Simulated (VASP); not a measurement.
# ScRu3 in VASP: a series of runs

The runs below take ScRu3 through single point, with PBE.

Program: VASP 6.6.1. These are calculated values, not measurements. Logs are shortened: lines on timing, memory, paths and dates and some standing lists are left out, and cuts for length are marked.

## 1. The cell of the first run

It takes space group Pm-3m (No. 221, cubic). The conventional cell has a = 4.016 Å, b = 4.016 Å, c = 4.016 Å, α = 90.00°, β = 90.00°, γ = 90.00°. Within 3.7 Å of Ru (site symmetry 4/mmm) lie 8 Ru at 2.84 Å and 4 Sc at 2.84 Å. Within 3.7 Å of Sc (site symmetry m-3m) lie 12 Ru at 2.84 Å.

## 2. Single point, PBE

File INCAR:

```
SYSTEM = ScRu3
PREC = Accurate ; ENCUT = 520
EDIFF = 1E-6 ; ISMEAR = -1
SIGMA = 0.05 ; LREAL = .False.
LASPH = .True. ; NELM = 80
ALGO = Fast ; ISIF = 2
LWAVE = .False. ; LCHARG = .False.
GGA = PE ; NBANDS = 34
```

File KPOINTS:

```
regular mesh
0
Gamma
  7 7 7
  0 0 0
```

File POSCAR:

```
ScRu3
1.0
    4.0156808655      0.0000000000      0.0000000000
    0.0000000000      4.0156808655      0.0000000000
    0.0000000000      0.0000000000      4.0156808655
Ru Sc
3 1
Direct
    0.5000000000      0.5000000000      0.0000000000
    0.5000000000      0.0000000000      0.5000000000
    0.0000000000      0.5000000000      0.5000000000
    0.0000000000      0.0000000000      0.0000000000
```

Potentials or basis: VASP PAW PBE potentials, release 64 (Ru_pv, Sc_sv).

Command:

```sh
$ cat potpaw_PBE.64/Ru_pv/POTCAR potpaw_PBE.64/Sc_sv/POTCAR > POTCAR
$ mpirun -np 1 vasp_std > vasp.out
```

OUTCAR:

```text
SYSTEM = ScRu3
   PREC = Accurate
   ENCUT = 520
   EDIFF = 1E-6
   ISMEAR = -1
   LREAL = .False.
   LASPH = .True.
   NELM = 80
   ISIF = 2
   GGA = PE

 ion  position               nearest neighbor table
   1  0.500  0.500  0.000-   2 2.84   3 2.84   4 2.84   2 2.84   3 2.84   2 2.84   4 2.84   2 2.84
                             3 2.84   4 2.84   3 2.84   4 2.84
   2  0.500  0.000  0.500-   1 2.84   3 2.84   4 2.84   1 2.84   4 2.84   1 2.84   3 2.84   1 2.84
                             3 2.84   4 2.84   4 2.84   3 2.84
   3  0.000  0.500  0.500-   1 2.84   2 2.84   4 2.84   1 2.84   4 2.84   2 2.84   4 2.84   4 2.84
                             1 2.84   2 2.84   1 2.84   2 2.84
   4  0.000  0.000  0.000-   1 2.84   2 2.84   3 2.84   2 2.84   3 2.84   1 2.84   3 2.84   3 2.84
                             1 2.84   2 2.84   2 2.84   1 2.84

  LATTYP: Found a simple cubic cell.
 ALAT       =     4.0156808655

  Lattice vectors:

 A1 = (   4.0156808655,   0.0000000000,   0.0000000000)
 A2 = (   0.0000000000,   4.0156808655,   0.0000000000)
 A3 = (   0.0000000000,   0.0000000000,   4.0156808655)

Analysis of symmetry for initial positions (statically):
=====================================================================
 Subroutine PRICEL returns:
 Original cell was already a primitive cell.

 Routine SETGRP: Setting up the symmetry group for a
 simple cubic supercell.

 Subroutine GETGRP returns: Found 48 space group operations
 (whereof 48 operations were pure point group operations)
 out of a pool of 48 trial point group operations.

The static configuration has the point symmetry O_h .

Analysis of symmetry for dynamics (positions and initial velocities):
=====================================================================
 Subroutine PRICEL returns:
 Original cell was already a primitive cell.

 Routine SETGRP: Setting up the symmetry group for a
 simple cubic supercell.

 Subroutine GETGRP returns: Found 48 space group operations
 (whereof 48 operations were pure point group operations)
 out of a pool of 48 trial point group operations.

The dynamic configuration has the point symmetry O_h .

 Subroutine INISYM returns: Found 48 space group operations
 (whereof 48 operations are pure point group operations),
 and found     1 'primitive' translations

----------------------------------------------------------------------------------------

                                     Primitive cell

  volume of cell :      64.7556

  direct lattice vectors                    reciprocal lattice vectors
     4.015680866  0.000000000  0.000000000     0.249023773  0.000000000  0.000000000
     0.000000000  4.015680866  0.000000000     0.000000000  0.249023773  0.000000000
     0.000000000  0.000000000  4.015680866     0.000000000  0.000000000  0.249023773

  length of vectors
     4.015680866  4.015680866  4.015680866     0.249023773  0.249023773  0.249023773

  position of ions in fractional coordinates (direct lattice)
     0.500000000  0.500000000  0.000000000
     0.500000000  0.000000000  0.500000000
     0.000000000  0.500000000  0.500000000
     0.000000000  0.000000000  0.000000000

  ion indices of the primitive-cell ions
   primitive index   ion index
                 1           1
                 2           2
                 3           3
                 4           4

----------------------------------------------------------------------------------------

 KPOINTS: regular mesh

Automatic generation of k-mesh.
 Grid dimensions read from file:
 generate k-points for:    7    7    7

 Generating k-lattice:

  Cartesian coordinates                     Fractional coordinates (reciprocal lattice)
     0.035574825  0.000000000  0.000000000     0.142857143  0.000000000  0.000000000
     0.000000000  0.035574825  0.000000000     0.000000000  0.142857143  0.000000000
     0.000000000  0.000000000  0.035574825     0.000000000  0.000000000  0.142857143

  Length of vectors
     0.035574825  0.035574825  0.035574825

  Shift w.r.t. Gamma in fractional coordinates (k-lattice)
     0.000000000  0.000000000  0.000000000

 Subroutine IBZKPT returns following result:
 ===========================================

 Found     20 irreducible k-points:

 Following reciprocal coordinates:
            Coordinates               Weight
  0.000000  0.000000  0.000000      1.000000
  0.142857  0.000000  0.000000      6.000000
  0.285714  0.000000  0.000000      6.000000
  0.428571  0.000000  0.000000      6.000000
  0.142857  0.142857  0.000000     12.000000
  0.285714  0.142857  0.000000     24.000000
[... 12 lines left out ...]
  0.428571  0.428571  0.285714     24.000000
  0.428571  0.428571  0.428571      8.000000
   k-points           NKPTS =     20   k-points in BZ     NKDIM =     20   number of bands    NBANDS=     34
   number of dos      NEDOS =    301   number of ions     NIONS =      4
   total plane-waves  NPLWV =  27000
   dimension x,y,z NGX =    30 NGY =   30 NGZ =   30
   dimension x,y,z NGXF=    60 NGYF=   60 NGZF=   60
   ions per type =               3   1
   NGX,Y,Z   is equivalent  to a cutoff of  12.42, 12.42, 12.42 a.u.
   NGXF,Y,Z  is equivalent  to a cutoff of  24.84, 24.84, 24.84 a.u.
 SYSTEM =  ScRu3
   PREC   = accura    normal or accurate (medium, high low for compatibility)
   ISTART =      0    job   : 0-new  1-cont  2-samecut
   ICHARG =      2    charge: 1-file 2-atom 10-const
   ISPIN  =      1    spin polarized calculation?
   LNONCOLLINEAR =      F non collinear calculations
   LSORBIT =      F    spin-orbit coupling
   LASPH  =      T    aspherical Exc in radial PAW
   ENCUT  =  520.0 eV  38.22 Ry    6.18 a.u.   7.47  7.47  7.47*2*pi/ulx,y,z
   NELM   =     80;   NELMIN=  2; NELMDL= -5     # of ELM steps
   EDIFF  = 0.1E-05   stopping-criterion for ELM
   LREAL  =      F    real-space projection
   EDIFFG = 0.1E-04   stopping-criterion for IOM
   NSW    =      0    number of steps for IOM
   IBRION =     -1    ionic relax: 0-MD 1-quasi-New 2-CG
   NFREE  =      0    steps in history (QN), initial steepest desc. (CG)
   ISIF   =      2    stress and relaxation
   ISYM   =      2    0-nonsym 1-usesym 2-fastsym
   POTIM  = 0.5000    time-step for ionic-motion
   TEBEG  =    0.0;   TEEND  =   0.0 temperature during run
   PSTRESS=    0.0 pullay stress
   NELECT =      53.0000    total number of electrons
   NUPDOWN=      -1.0000    fix difference up-down
   EMIN   =  10.00;   EMAX   =-10.00  energy-range for DOS
   EFERMI =   0.00;   METHOD = LEGACY
   ISMEAR =    -1;   SIGMA  =   0.05  broadening in eV -4-tet -1-fermi 0-gaus
   EFERMI_NEDOS =   21; number of points for ismear=-14 and -15
   IALGO  =     68    algorithm
   IMIX   =      4    mixing-type and parameters
     AMIX     =   0.40;   BMIX     =  1.00
     AMIX_MAG =   1.60;   BMIX_MAG =  1.00
  volume/ion in A,a.u.               =      16.19       109.25
  Fermi-wavevector in a.u.,A,eV,Ry     =   1.531349  2.893831 31.906079  2.345031
  Thomas-Fermi vector in A             =   2.638706
   LORBIT       =      0    0 simple, 1 ext, 2 COOP (PROOUT), +10 PAW based schemes
   GGA     = PE    functional components
   LHFCALC =     F    Hartree Fock is set to
   AEXX    =    0.0000 exact exchange contribution
   IVDW    =     0    specifies the selected vdW correction
   LEPSILON=     F    determine dielectric tensor
   LRPA    =     F    only Hartree local field effects (RPA)
 non-spin polarized calculation
 RMM-DIIS sequential band-by-band and
  energy-cutoff  :      520.00
  volume of cell :       64.76
 maximum number of plane-waves:      1767
 NGX is ok and might be reduce to    30
   NGX = 15   NGY = 15   NGZ = 15

 number of electron      53.0000026 magnetization

 Free energy of the ion-electron system (eV)
  ---------------------------------------------------
  ext. energy  EPLUGINS =         0.00000000
  ---------------------------------------------------
  free energy    TOTEN  =       -33.87658613 eV

  energy without entropy =      -33.80076171  energy(sigma->0) =      -33.83867392

 E-fermi :   8.7716     XC(G=0): -12.6828

 val. band max:        8.7613407867   @ k =   0.2857   0.2857   0.2857
 cond. band min:       8.7769499986   @ k =   0.4286   0.1429   0.1429
 fundamental gap:      0.0156092119
 Fermi energy:         8.7715907611

 k-point     1 :       0.0000    0.0000    0.0000
  band No.  band energies     occupation
      1     -39.6271      2.00000
      2     -33.5992      2.00000
      3     -33.5992      2.00000
      4     -33.5992      2.00000
      5     -33.2972      2.00000
      6     -33.2972      2.00000
[... 26 lines left out ...]
     33      12.9440      0.00000
     34      12.9476      0.00000

 k-point     2 :       0.1429    0.0000    0.0000
  band No.  band energies     occupation
      1     -39.6275      2.00000
      2     -33.5884      2.00000
      3     -33.5884      2.00000
      4     -33.5803      2.00000
      5     -33.3007      2.00000
      6     -33.3007      2.00000
[... 26 lines left out ...]
     33      12.8031      0.00000
     34      12.9700      0.00000

 k-point     3 :       0.2857    0.0000    0.0000
  band No.  band energies     occupation
      1     -39.6285      2.00000
      2     -33.5610      2.00000
      3     -33.5610      2.00000
      4     -33.5279      2.00000
      5     -33.3127      2.00000
      6     -33.3127      2.00000
[... 26 lines left out ...]
     33      12.5038      0.00000
     34      12.5992      0.00000
[... 556 lines left out ...]
 k-point    19 :       0.4286    0.4286    0.2857
  band No.  band energies     occupation
      1     -39.6257      2.00000
      2     -33.7178      2.00000
      3     -33.5001      2.00000
      4     -33.4700      2.00000
      5     -33.4685      2.00000
      6     -33.3162      2.00000
[... 26 lines left out ...]
     33      12.3934      0.00000
     34      12.4223      0.00000

 k-point    20 :       0.4286    0.4286    0.4286
  band No.  band energies     occupation
      1     -39.6242      2.00000
      2     -33.7578      2.00000
      3     -33.5036      2.00000
      4     -33.5029      2.00000
      5     -33.5029      2.00000
      6     -33.2700      2.00000
[... 26 lines left out ...]
     33      12.5619      0.00000
     34      12.9878      0.00000

------------------------ aborting loop because EDIFF is reached ----------------------------------------

  FORCE on cell =-STRESS in cart. coord.  units (eV):
  Direction    XX          YY          ZZ          XY          YZ          ZX
  --------------------------------------------------------------------------------------
  -------------------------------------------------------------------------------------
  Total       -4.6561155     -4.6561155     -4.6561155      0.0000000      0.0000000      0.0000000
  in kB     -115.2011337   -115.2011337   -115.2011337      0.0000000      0.0000000      0.0000000
  external PRESSURE =    -115.2011337 kB  Pullay stress =       0.0000000 kB

 VOLUME and BASIS-vectors are now :
 -----------------------------------------------------------------------------
  energy-cutoff  :      520.00
  volume of cell :       64.76
      direct lattice vectors                 reciprocal lattice vectors
     4.015680866  0.000000000  0.000000000     0.249023773  0.000000000  0.000000000
     0.000000000  4.015680866  0.000000000     0.000000000  0.249023773  0.000000000
     0.000000000  0.000000000  4.015680866     0.000000000  0.000000000  0.249023773

 POSITION                                       TOTAL-FORCE (eV/Angst)
 -----------------------------------------------------------------------------------
      2.00784      2.00784      0.00000         0.000000      0.000000      0.000000
      2.00784      0.00000      2.00784         0.000000      0.000000      0.000000
      0.00000      2.00784      2.00784         0.000000      0.000000      0.000000
      0.00000      0.00000      0.00000         0.000000      0.000000      0.000000
 -----------------------------------------------------------------------------------
    total drift:                                0.000000      0.000000     -0.000000

  FREE ENERGIE OF THE ION-ELECTRON SYSTEM (eV)
  ---------------------------------------------------
  free  energy   TOTEN  =       -33.8765861341 eV

  energy  without entropy=      -33.8007617069  energy(sigma->0) =      -33.83867392
```

It took 65 s on 1 thread of Intel Xeon 8259CL, shared host; peak memory 0.18 GiB.

What came out:

| Item | Value |
| --- | --- |
| Free energy | -33.8766 eV |
| Pressure | -11.5 GPa |
| Band gap on the k mesh | zero (an odd number of electrons rules out a gap without spin polarisation) |

Levels at points of the mesh, in eV from the Fermi level:
| k point | band 22 | band 23 | band 24 | band 25 | band 26 | band 27 | band 28 | band 29 | band 30 | band 31 |
| --- | --- | --- | --- | --- | --- | --- | --- | --- | --- | --- |
| (0.00, 0.00, 0.00) | -0.97 | -0.97 | 0.63 | 0.63 | 1.65 | 2.06 | 2.06 | 2.06 | 3.69 | 3.69 |

Caveat: the cell stands under tension.

(Continued in part 2 of 2.)
